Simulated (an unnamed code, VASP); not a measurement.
**Ba2Al: VASP beside the unnamed code**

The input INCAR:

```
SYSTEM = Ba2Al
PREC = Accurate
ENCUT = 520
EDIFF = 1E-6
ISMEAR = 0
SIGMA = 0.1
LREAL = .FALSE.
LASPH = .TRUE.
NELM = 60
ALGO = Fast
ISIF = 2
LWAVE = .FALSE.
LCHARG = .FALSE.
GGA = PE
NBANDS = 32
```

The input KPOINTS:

```
Automatic mesh
0
G
  4 4 4
  0 0 0
```

POSCAR

```
Ba2Al
1.0
   -3.8034530439      3.8034530439      3.1659987151
    3.8034530439     -3.8034530439      3.1659987151
    3.8034530439      3.8034530439     -3.1659987151
Ba Al
4 2
Direct
    0.6670000000      0.1670000000      0.8340000000
    0.1670000000      0.3330000000      0.5000000000
    0.3330000000      0.8330000000      0.1660000000
    0.8330000000      0.6670000000      0.5000000000
    0.2500000000      0.2500000000      0.0000000000
    0.7500000000      0.7500000000      0.0000000000
```

Input for the unnamed code:

```yaml
crystal:
  lattice:
    - [-3.8034530439, 3.8034530439, 3.1659987151]
    - [3.8034530439, -3.8034530439, 3.1659987151]
    - [3.8034530439, 3.8034530439, -3.1659987151]
  atoms:
    - { symbol: Ba, position: [0.667, 0.167, 0.834] }
    - { symbol: Ba, position: [0.167, 0.333, 0.5] }
    - { symbol: Ba, position: [0.333, 0.833, 0.166] }
    - { symbol: Ba, position: [0.833, 0.667, 0.5] }
    - { symbol: Al, position: [0.25, 0.25, 0.0] }
    - { symbol: Al, position: [0.75, 0.75, 0.0] }
basis:
  ecutwfc: 420
kpoints:
  mp_grid: { grid: [4, 4, 4] }
hamiltonian:
  xc: pbe
scf:
  occupations: { method: gaussian, width: 0.1 }
  lower_state_search: "off"
output:
  forces: true
  stress: true
  eigenvalues: true
```

Alike in both runs: task single point; functional PBE; k mesh 4 × 4 × 4; occupations gaussian, width 0.1 eV; no spin polarisation.

```csv
,VASP,unnamed code
version,VASP 6.6.1,unnamed code
potentials or method,"VASP PAW PBE potentials, release 64 (Ba_sv, Al)","scalar-relativistic, plane waves, PAW"
plane-wave cutoff (eV),520,420
valence electrons in the cell,46,46
```

```csv
,VASP,unnamed code,unnamed code less VASP
gap on the k mesh at the Fermi level (eV),none,none,-
pressure (GPa),11.3,10.5,-0.78
"traceless stress, the component that is largest in VASP (GPa)",-1.27,-1.32,-0.045
rms of the force components (eV/Å),0.147,0.135,-0.0123
```

Atom by atom the forces differ by 0.012 eV/Å (rms over components). A gap of «none» marks a metal or a gap that the smearing closes.

Spin-orbit coupling is off throughout.

Time and hardware:

- unnamed code: 5.7 s of wall time on 1 thread of an Intel Xeon Platinum 8488C (Sapphire Rapids), started by `dft run input.yaml --threads 1 --pin off --max-ram 2560MiB --backend cpu --events-out ev --progress --plain --runs-dir out`.

Each time is that of a single run on a shared host, so it is rough. A time includes anything else that the run computed. The unnamed code was a development build. These times show the scale of the cost.
